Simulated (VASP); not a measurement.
Here is a VASP 6.6.1 calculation.

INCAR

```
PREC = Accurate
ENCUT = 520
EDIFF = 1E-7
ISMEAR = 0
SIGMA = 0.02
LREAL = F
LASPH = T
NELM = 80
ALGO = Normal
ISIF = 2
LWAVE = F
LCHARG = F
GGA = CA
NBANDS = 35
```

KPOINTS

```
regular mesh
0
Gamma
  9 9 2
```

File POSCAR:

```
WSe2
1.0
    3.2497752219      0.0000000000      0.0000000000
   -1.6248876110      2.8143878988      0.0000000000
    0.0000000000      0.0000000000     12.8226996398
W Se
2 4
Direct
    0.6666666667      0.3333333333      0.7500000000
    0.3333333333      0.6666666667      0.2500000000
    0.3333333333      0.6666666667      0.8799868477
    0.6666666667      0.3333333333      0.3799868477
    0.3333333333      0.6666666667      0.6200131523
    0.6666666667      0.3333333333      0.1200131523
```

Potentials or basis: VASP PAW LDA potentials, release 64 (W_sv, Se).

Launch:

```sh
$ cat potpaw_LDA.64/W_sv/POTCAR potpaw_LDA.64/Se/POTCAR > POTCAR
$ mpirun -np 1 vasp_std > vasp.out
```

(1) Estimate the pressure.

(2) Estimate the band gap on the k mesh.

(3) Estimate the largest force.

## Answers

(1) 0.8 GPa.

(2) 0.98 eV (least direct gap 1.62 eV).

(3) 0.103 eV/Å.

Caveat: spin-orbit coupling is left out, which moves the levels of the heavy elements.

The LDA single point behind this (6 atoms in its input) needed 64 s of wall time on one MPI rank of Intel Xeon Platinum 8259CL (Skylake/Cascade Lake). The host was shared, so the time is rough.
